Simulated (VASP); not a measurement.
# Cr (Im-3m) in VASP: a series of runs

The runs below take Cr through single point, with PBE.

Program: VASP 6.6.1. These are calculated values, not measurements. Logs are shortened: lines on timing, memory, paths and dates and some standing lists are left out, and cuts for length are marked.

## Step 1: The cell of the first run

The structure is cubic, space group Im-3m (No. 229). The conventional cell has a = 2.661 Å, b = 2.661 Å, c = 2.661 Å, α = 90.00°, β = 90.00°, γ = 90.00°. Cr (site symmetry m-3m) has 14 Cr at 2.30 to 2.66 Å within 3.0 Å.

## Step 2: Single point, PBE (9.42 Å³/atom)

INCAR

```
SYSTEM = Cr
PREC = Accurate
ENCUT = 520
EDIFF = 1E-6
ISMEAR = -1
SIGMA = 0.05
LREAL = .FALSE.
LASPH = .TRUE.
NELM = 100
ALGO = Normal
ISIF = 2
LWAVE = .FALSE.
LCHARG = .FALSE.
GGA = PE
NBANDS = 19
```

KPOINTS

```
regular mesh
0
G
  11 11 11
  0 0 0
```

POSCAR

```
Cr
1.0
    2.6609679324      0.0000000000      0.0000000000
    0.0000000000      2.6609679324      0.0000000000
    0.0000000000      0.0000000000      2.6609679324
Cr
2
Direct
    0.0000000000      0.0000000000      0.0000000000
    0.5000000000      0.5000000000      0.5000000000
```

Potentials or basis: VASP PAW PBE potentials, release 64 (Cr_pv).

Run with:

```sh
> cat potpaw_PBE.64/Cr_pv/POTCAR > POTCAR
> mpirun -np 1 vasp_std > vasp.out
```

OUTCAR:

```text
SYSTEM = Cr
   PREC = Accurate
   ENCUT = 520
   EDIFF = 1E-6
   ISMEAR = -1
   LREAL = .FALSE.
   LASPH = .TRUE.
   NELM = 100
   ISIF = 2
   GGA = PE

 ion  position               nearest neighbor table
   1  0.000  0.000  0.000-   2 2.30   2 2.30   2 2.30   2 2.30   2 2.30   2 2.30   2 2.30   2 2.30

   2  0.500  0.500  0.500-   1 2.30   1 2.30   1 2.30   1 2.30   1 2.30   1 2.30   1 2.30   1 2.30

  LATTYP: Found a simple cubic cell.
 ALAT       =     2.6609679324

  Lattice vectors:

 A1 = (   2.6609679324,   0.0000000000,   0.0000000000)
 A2 = (   0.0000000000,   2.6609679324,   0.0000000000)
 A3 = (   0.0000000000,   0.0000000000,   2.6609679324)

Analysis of symmetry for initial positions (statically):
=====================================================================
 Subroutine PRICEL returns following result:

  LATTYP: Found a body centered cubic cell.
 ALAT       =     2.6609679324

  Lattice vectors:

 A1 = (   1.3304839662,   1.3304839662,  -1.3304839662)
 A2 = (  -1.3304839662,   1.3304839662,   1.3304839662)
 A3 = (   1.3304839662,  -1.3304839662,   1.3304839662)

   2 primitive cells build up your supercell.

 Routine SETGRP: Setting up the symmetry group for a
 simple cubic supercell.

 Subroutine GETGRP returns: Found 48 space group operations
 (whereof 48 operations were pure point group operations)
 out of a pool of 48 trial point group operations.

The static configuration has the point symmetry O_h .

Analysis of symmetry for dynamics (positions and initial velocities):
=====================================================================
 Subroutine PRICEL returns following result:

  LATTYP: Found a body centered cubic cell.
 ALAT       =     2.6609679324

  Lattice vectors:

 A1 = (   1.3304839662,   1.3304839662,  -1.3304839662)
 A2 = (  -1.3304839662,   1.3304839662,   1.3304839662)
 A3 = (   1.3304839662,  -1.3304839662,   1.3304839662)

   2 primitive cells build up your supercell.

 Routine SETGRP: Setting up the symmetry group for a
 simple cubic supercell.

 Subroutine GETGRP returns: Found 48 space group operations
 (whereof 48 operations were pure point group operations)
 out of a pool of 48 trial point group operations.

The dynamic configuration has the point symmetry O_h .

 Subroutine INISYM returns: Found 48 space group operations
 (whereof 48 operations are pure point group operations),
 and found     2 'primitive' translations

----------------------------------------------------------------------------------------

                                     Primitive cell

  volume of cell :       9.4208

  direct lattice vectors                    reciprocal lattice vectors
     1.330483966  1.330483966 -1.330483966     0.375803101  0.375803101  0.000000000
    -1.330483966  1.330483966  1.330483966    -0.000000000  0.375803101  0.375803101
     1.330483966 -1.330483966  1.330483966     0.375803101  0.000000000  0.375803101

  length of vectors
     2.304465828  2.304465828  2.304465828     0.531465842  0.531465842  0.531465842

  position of ions in fractional coordinates (direct lattice)
     0.000000000  0.000000000  0.000000000

  ion indices of the primitive-cell ions
   primitive index   ion index
                 1           1

----------------------------------------------------------------------------------------

 KPOINTS: regular mesh

Automatic generation of k-mesh.
 Grid dimensions read from file:
 generate k-points for:   11   11   11

 Generating k-lattice:

  Cartesian coordinates                     Fractional coordinates (reciprocal lattice)
     0.034163918  0.000000000  0.000000000     0.090909091  0.000000000  0.000000000
     0.000000000  0.034163918  0.000000000     0.000000000  0.090909091  0.000000000
     0.000000000  0.000000000  0.034163918     0.000000000  0.000000000  0.090909091

  Length of vectors
     0.034163918  0.034163918  0.034163918

  Shift w.r.t. Gamma in fractional coordinates (k-lattice)
     0.000000000  0.000000000  0.000000000

 Subroutine IBZKPT returns following result:
 ===========================================

 Found     56 irreducible k-points:

 Following reciprocal coordinates:
            Coordinates               Weight
  0.000000  0.000000  0.000000      1.000000
  0.090909  0.000000  0.000000      6.000000
  0.181818  0.000000  0.000000      6.000000
  0.272727  0.000000  0.000000      6.000000
  0.363636  0.000000  0.000000      6.000000
  0.454545  0.000000  0.000000      6.000000
[... 16 lines left out ...]
  0.181818  0.090909  0.090909     24.000000
  0.272727  0.090909  0.090909     24.000000
 [... further k-points ...]
   k-points           NKPTS =     56   k-points in BZ     NKDIM =     56   number of bands    NBANDS=     19
   number of dos      NEDOS =    301   number of ions     NIONS =      2
   total plane-waves  NPLWV =   8000
   dimension x,y,z NGX =    20 NGY =   20 NGZ =   20
   dimension x,y,z NGXF=    40 NGYF=   40 NGZF=   40
   ions per type =               2
   NGX,Y,Z   is equivalent  to a cutoff of  12.50, 12.50, 12.50 a.u.
   NGXF,Y,Z  is equivalent  to a cutoff of  24.99, 24.99, 24.99 a.u.
 SYSTEM =  Cr
   PREC   = accura    normal or accurate (medium, high low for compatibility)
   ISTART =      0    job   : 0-new  1-cont  2-samecut
   ICHARG =      2    charge: 1-file 2-atom 10-const
   ISPIN  =      1    spin polarized calculation?
   LNONCOLLINEAR =      F non collinear calculations
   LSORBIT =      F    spin-orbit coupling
   LASPH  =      T    aspherical Exc in radial PAW
   ENCUT  =  520.0 eV  38.22 Ry    6.18 a.u.   4.95  4.95  4.95*2*pi/ulx,y,z
   NELM   =    100;   NELMIN=  2; NELMDL= -5     # of ELM steps
   EDIFF  = 0.1E-05   stopping-criterion for ELM
   LREAL  =      F    real-space projection
   EDIFFG = 0.1E-04   stopping-criterion for IOM
   NSW    =      0    number of steps for IOM
   IBRION =     -1    ionic relax: 0-MD 1-quasi-New 2-CG
   NFREE  =      0    steps in history (QN), initial steepest desc. (CG)
   ISIF   =      2    stress and relaxation
   ISYM   =      2    0-nonsym 1-usesym 2-fastsym
   POTIM  = 0.5000    time-step for ionic-motion
   TEBEG  =    0.0;   TEEND  =   0.0 temperature during run
   PSTRESS=    0.0 pullay stress
   NELECT =      24.0000    total number of electrons
   NUPDOWN=      -1.0000    fix difference up-down
   EMIN   =  10.00;   EMAX   =-10.00  energy-range for DOS
   EFERMI =   0.00;   METHOD = LEGACY
   ISMEAR =    -1;   SIGMA  =   0.05  broadening in eV -4-tet -1-fermi 0-gaus
   EFERMI_NEDOS =   21; number of points for ismear=-14 and -15
   IALGO  =     38    algorithm
   IMIX   =      4    mixing-type and parameters
     AMIX     =   0.40;   BMIX     =  1.00
     AMIX_MAG =   1.60;   BMIX_MAG =  1.00
  volume/ion in A,a.u.               =       9.42        63.57
  Fermi-wavevector in a.u.,A,eV,Ry     =   1.774621  3.353547 42.848549  3.149280
  Thomas-Fermi vector in A             =   2.840578
   LORBIT       =      0    0 simple, 1 ext, 2 COOP (PROOUT), +10 PAW based schemes
   GGA     = PE    functional components
   LHFCALC =     F    Hartree Fock is set to
   AEXX    =    0.0000 exact exchange contribution
   IVDW    =     0    specifies the selected vdW correction
   LEPSILON=     F    determine dielectric tensor
   LRPA    =     F    only Hartree local field effects (RPA)
 non-spin polarized calculation
  energy-cutoff  :      520.00
  volume of cell :       18.84
 maximum number of plane-waves:       517
 NGX is ok and might be reduce to    20
   NGX =  9   NGY =  9   NGZ =  9

 number of electron      24.0000025 magnetization

 Free energy of the ion-electron system (eV)
  ---------------------------------------------------
  ext. energy  EPLUGINS =         0.00000000
  ---------------------------------------------------
  free energy    TOTEN  =       -18.14974447 eV

  energy without entropy =      -18.14004769  energy(sigma->0) =      -18.14489608

 E-fermi :  14.1447     XC(G=0): -14.9008

 val. band max:       14.1221078140   @ k =   0.1818   0.1818   0.0909
 cond. band min:      14.1745368544   @ k =   0.1818   0.1818   0.0000
 fundamental gap:      0.0524290404
 Fermi energy:        14.1446613299

 k-point     1 :       0.0000    0.0000    0.0000
  band No.  band energies     occupation
      1     -29.3706      2.00000
      2     -29.3706      2.00000
      3     -29.3706      2.00000
      4     -28.2316      2.00000
      5     -28.2316      2.00000
      6     -28.2316      2.00000
[... 11 lines left out ...]
     18      21.4227      0.00000
     19      21.4246      0.00000

 k-point     2 :       0.0909    0.0000    0.0000
  band No.  band energies     occupation
      1     -29.3756      2.00000
      2     -29.3464      2.00000
      3     -29.3464      2.00000
      4     -28.2846      2.00000
      5     -28.2533      2.00000
      6     -28.2533      2.00000
[... 11 lines left out ...]
     18      21.4225      0.00000
     19      21.4246      0.00000

 k-point     3 :       0.1818    0.0000    0.0000
  band No.  band energies     occupation
      1     -29.3832      2.00000
      2     -29.2758      2.00000
      3     -29.2758      2.00000
      4     -28.4313      2.00000
      5     -28.3168      2.00000
      6     -28.3168      2.00000
[... 11 lines left out ...]
     18      21.4216      0.00000
     19      21.4245      0.00000

 k-point     4 :       0.2727    0.0000    0.0000
  band No.  band energies     occupation
      1     -29.3754      2.00000
      2     -29.1652      2.00000
      3     -29.1652      2.00000
      4     -28.6392      2.00000
      5     -28.4181      2.00000
      6     -28.4181      2.00000
[... 407 lines left out ...]
     18      21.4223      0.00000
     19      21.4246      0.00000

 k-point    23 :       0.1818    0.0909    0.0909
  band No.  band energies     occupation
      1     -29.4586      2.00000
      2     -29.3192      2.00000
      3     -29.0894      2.00000
      4     -28.6375      2.00000
      5     -28.3220      2.00000
      6     -28.2673      2.00000
[... 11 lines left out ...]
     18      21.4220      0.00000
     19      21.4245      0.00000

 k-point    24 :       0.2727    0.0909    0.0909
  band No.  band energies     occupation
      1     -29.4939      2.00000
      2     -29.2046      2.00000
      3     -28.9612      2.00000
      4     -28.8546      2.00000
      5     -28.4277      2.00000
      6     -28.3246      2.00000
[... 11 lines left out ...]
     18      21.4193      0.00000
     19      21.4243      0.00000

 [... further k-points ...]

------------------------ aborting loop because EDIFF is reached ----------------------------------------

  FORCE on cell =-STRESS in cart. coord.  units (eV):
  Direction    XX          YY          ZZ          XY          YZ          ZX
  --------------------------------------------------------------------------------------
  -------------------------------------------------------------------------------------
  Total        9.4639140      9.4639140      9.4639140      0.0000000      0.0000000     -0.0000000
  in kB      804.7527064    804.7527064    804.7527064      0.0000000      0.0000000     -0.0000000
  external PRESSURE =     804.7527064 kB  Pullay stress =       0.0000000 kB

 VOLUME and BASIS-vectors are now :
 -----------------------------------------------------------------------------
  energy-cutoff  :      520.00
  volume of cell :       18.84
      direct lattice vectors                 reciprocal lattice vectors
     2.660967932  0.000000000  0.000000000     0.375803101  0.000000000  0.000000000
     0.000000000  2.660967932  0.000000000     0.000000000  0.375803101  0.000000000
     0.000000000  0.000000000  2.660967932     0.000000000  0.000000000  0.375803101

 POSITION                                       TOTAL-FORCE (eV/Angst)
 -----------------------------------------------------------------------------------
      0.00000      0.00000      0.00000         0.000000      0.000000      0.000000
      1.33048      1.33048      1.33048        -0.000000     -0.000000     -0.000000
 -----------------------------------------------------------------------------------
    total drift:                               -0.000000      0.000000     -0.000000

  FREE ENERGIE OF THE ION-ELECTRON SYSTEM (eV)
  ---------------------------------------------------
  free  energy   TOTEN  =       -18.1497444664 eV

  energy  without entropy=      -18.1400476860  energy(sigma->0) =      -18.14489608
```

It took 18 s on 1 thread of Intel Xeon Platinum 8259CL at 2.50GHz (Skylake/Cascade Lake), shared host; peak memory 0.13 GiB.

What came out:

```
Free energy            : -18.1497 eV
Pressure               : 80.5 GPa
Band gap on the k mesh : zero (bands 12 and 13 overlap by 1.71 eV)
```

Caveat: the cell stands under pressure; the run has no spin polarisation.

## Step 3: Single point, PBE (10.47 Å³/atom)

This run uses another cell than the first one, of 10.47 Å³/atom.

INCAR

```
ALGO = Normal ; EDIFF = 1E-6
ENCUT = 520 ; GGA = PE
ISIF = 2 ; ISMEAR = -1
LASPH = True ; LCHARG = False
LREAL = False ; LWAVE = False
NBANDS = 19 ; NELM = 100
PREC = Accurate ; SIGMA = 0.05
```

KPOINTS

```
k-points
0
Gamma
  11 11 11
```

POSCAR

```
Cr
1.0
    2.7560820190      0.0000000000      0.0000000000
    0.0000000000      2.7560820190      0.0000000000
    0.0000000000      0.0000000000      2.7560820190
Cr
2
Direct
    0.0000000000      0.0000000000      0.0000000000
    0.5000000000      0.5000000000      0.5000000000
```

Potentials or basis: VASP PAW PBE potentials, release 64 (Cr_pv).

Run with:

```sh
> cat potpaw_PBE.64/Cr_pv/POTCAR > POTCAR
> mpirun -np 1 vasp_std > vasp.out
```

Run time: 20 s. Hardware: 1 thread of Intel Xeon Platinum 8259CL at 2.50GHz (Skylake/Cascade Lake), shared host; peak memory 0.13 GiB.

The run converged. Its results:

```
Free energy            : -18.8512 eV
Pressure               : 30.8 GPa
Band gap on the k mesh : zero (bands 12 and 13 overlap by 1.35 eV)
```

Levels at points of the mesh, in eV from the Fermi level:
| k point | band 10 | band 11 | band 12 | band 13 | band 14 | band 15 |
| --- | --- | --- | --- | --- | --- | --- |
| (0.00, 0.00, 0.00) | -1.03 | -1.03 | -1.03 | 1.30 | 1.30 | 2.82 |

Caveat: the cell stands under pressure; the run has no spin polarisation.

## Step 4: Single point, PBE (11.12 Å³/atom)

This run uses another cell than the first one, of 11.12 Å³/atom.

INCAR

```
  PREC = Accurate
  ENCUT = 520
  EDIFF = 1E-6
  ISMEAR = -1
  SIGMA = 0.05
  LREAL = F
  LASPH = T
  NELM = 80
  ALGO = Normal
  ISIF = 2
  LWAVE = F
  LCHARG = T
  GGA = PE
  LELF = T
  LVHAR = T
  NBANDS = 19
```

KPOINTS

```
Automatic mesh
0
Gamma
  11 11 11
```

POSCAR

```
Cr
1.0
    2.8123440585      0.0000000000      0.0000000000
    0.0000000000      2.8123440585      0.0000000000
    0.0000000000      0.0000000000      2.8123440585
Cr
2
Direct
    0.0000000000      0.0000000000      0.0000000000
    0.5000000000      0.5000000000      0.5000000000
```

Run with:

```sh
> cat potpaw_PBE.64/Cr_pv/POTCAR > POTCAR
> mpirun -np 1 vasp_std > vasp.out
```

Run time: 23 s. Hardware: 1 thread of Intel Xeon Platinum 8259CL at 2.50GHz (Skylake/Cascade Lake), shared host; peak memory 0.14 GiB.

Results (log left out):

| Property | Result |
| --- | --- |
| Free energy | -19.0144 eV |
| Pressure | 10.1 GPa |
| Band gap on the k mesh | zero (bands 12 and 13 overlap by 1.16 eV) |

Levels at points of the mesh, in eV from the Fermi level:
| k point | band 10 | band 11 | band 12 | band 13 | band 14 | band 15 |
| --- | --- | --- | --- | --- | --- | --- |
| (0.00, 0.00, 0.00) | -0.95 | -0.95 | -0.95 | 1.21 | 1.21 | 2.59 |

Caveat: the cell stands under pressure; the run has no spin polarisation. Spin polarisation is off, so any magnetic state and its effect on volume and gap are missing.

## Step 5: Single point, PBE (11.78 Å³/atom)

This run uses another cell than the first one, of 11.78 Å³/atom.

INCAR

```
PREC = Accurate
ENCUT = 520
EDIFF = 1E-7
ISMEAR = -1
SIGMA = 0.05
LREAL = False
LASPH = True
NELM = 80
ALGO = Normal
ISIF = 2
LWAVE = False
LCHARG = True
GGA = PE
LELF = True
LVHAR = True
NBANDS = 19
```

KPOINTS

```
regular mesh
0
Gamma
  11 11 11
```

POSCAR

```
Cr
1.0
    2.8664408113      0.0000000000      0.0000000000
    0.0000000000      2.8664408113      0.0000000000
    0.0000000000      0.0000000000      2.8664408113
Cr
2
Direct
    0.0000000000      0.0000000000      0.0000000000
    0.5000000000      0.5000000000      0.5000000000
```

Run with:

```sh
> cat potpaw_PBE.64/Cr_pv/POTCAR > POTCAR
> mpirun -np 1 vasp_std > vasp.out
```

Run time: 26 s. Hardware: 1 thread of Intel Xeon Platinum 8259CL at 2.50GHz (Skylake/Cascade Lake), shared host; peak memory 0.15 GiB.

Results (log left out):

```
Free energy            : -19.0311 eV
Pressure               : -5.3 GPa
Band gap on the k mesh : zero (bands 12 and 13 overlap by 1.01 eV)
```

Levels at points of the mesh, in eV from the Fermi level:
| k point | band 9 | band 10 | band 11 | band 12 | band 13 | band 14 | band 15 | band 16 |
| --- | --- | --- | --- | --- | --- | --- | --- | --- |
| (0.00, 0.00, 0.00) | -4.18 | -0.88 | -0.88 | -0.88 | 1.13 | 1.13 | 2.39 | 2.39 |

Caveat: the cell stands under tension; the run has no spin polarisation. Spin polarisation is off, so any magnetic state and its effect on volume and gap are missing.

## Step 6: Summary

```tsv
cell	gap on the mesh (eV)	pressure (GPa)
a = 2.661 Å, 2 atoms	none	80.5
a = 2.756 Å, 2 atoms	none	30.8
a = 2.812 Å, 2 atoms	none	10.1
a = 2.866 Å, 2 atoms	none	-5.3
```

Alike in all rows: task single point; level PBE; potentials or basis VASP PAW PBE potentials, release 64 (Cr_pv); no spin polarisation; k mesh 11 × 11 × 11; cutoff (eV) 520; smearing fermi-dirac 0.05 eV.

Caveats: the run has no spin polarisation; the cell stands under pressure (at least some runs); the cell stands under tension (at least some runs).

Total energies depend on the potentials used, so only differences within one code and one set of settings carry meaning.
